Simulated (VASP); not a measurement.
Si8HO16 (a cell with a defect), 25 atoms in the cell. The cell holds a defect, 25 atoms: a = 8.726 Å, b = 8.726 Å, c = 7.186 Å, α = 65.69°, β = 65.69°, γ = 48.63°. 

* Program: VASP 6.6.1
* Task: single point
* Functional: PBE
* Potentials or basis: VASP PAW PBE potentials, release 64 (Si, O, H)
* Cutoff: 520 eV
* k mesh: 1 × 1 × 1, shifted
* Occupations: gaussian, width 0.01 eV
* Spin: no spin polarisation
* Dipole correction: no
* Charge: 1
* Further INCAR settings: ALGO = Normal; EDIFF = 1e-06; NBANDS = 82; NELECT = 128.0

Potentials or basis: VASP PAW PBE potentials, release 64 (Si, O, H).

The run is started by

```sh
$ cat potpaw_PBE.64/Si/POTCAR potpaw_PBE.64/O/POTCAR potpaw_PBE.64/H/POTCAR > POTCAR
$ mpirun -np 1 vasp_std > vasp.out
```

Hardware: 1 thread of Intel(R) Xeon(R) Processor (Emerald Rapids) (shared host).

Problem. Estimate the wall time of this run.

Solution. Run time: 5 min on 1 thread of Intel(R) Xeon(R) Processor (Emerald Rapids) (shared host), peak memory 0.62 GiB. Counts: scf iterations 16, k points 4.
